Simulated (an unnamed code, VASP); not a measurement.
**One calculation of SrSbPt, two programs**

```
Sr Sb Pt
1.0
     4.50717    0.00000    0.00000
    -2.25359    3.90333    0.00000
     0.00000    0.00000    4.63998
Sr Sb Pt
1 1 1
Direct
  0.00000 0.00000 0.00000
  0.66667 0.33333 0.50000
  0.33333 0.66667 0.50000
```

Alike in both runs: task single point; functional LDA; k mesh 12 × 12 × 8; occupations gaussian, width 0.05 eV; no spin polarisation.

|  | VASP | unnamed code |
| --- | --- | --- |
| version | VASP 6.6.1 | unnamed code |
| potentials or method | VASP PAW LDA potentials, release 64 (Sr_sv, Sb, Pt) | scalar-relativistic, plane waves, PAW |
| plane-wave cutoff (eV) | 500 | 420 |
| valence electrons in the cell | 25 | 43 |

The unnamed code gave:

* pressure (GPa): -3.7
* traceless stress, the component that is largest in VASP (GPa): -0.59

**Question.** Estimate VASP's values.

**Answer.** Pressure (GPa): -3.5; traceless stress, the component that is largest in VASP (GPa): -0.63.

LDA's correlation is that of Perdew and Zunger in VASP and of Perdew and Wang (1992) in the unnamed code. VASP's potentials hold 25 valence electrons a cell and the unnamed code's 43, so a difference there can come from the potentials and not from the codes.

Spin-orbit coupling is off throughout.

Time and hardware:

|  | VASP | unnamed code |
| --- | --- | --- |
| wall time | not given | 245 s |
| run on | 1 core | 1 thread |
| processor | Intel Xeon 8259CL | Arm Neoverse V2 |
| launch command | `mpirun -np 1 vasp_std > vasp.out` | `dft run input.yaml --threads 1 --pin off --max-ram 3072MiB --backend cpu --events-out ev --progress --plain --runs-dir out` |

Each run was timed once on a shared host, so it is rough. A run may also have computed things that aren't shown. The unnamed code was a development build.
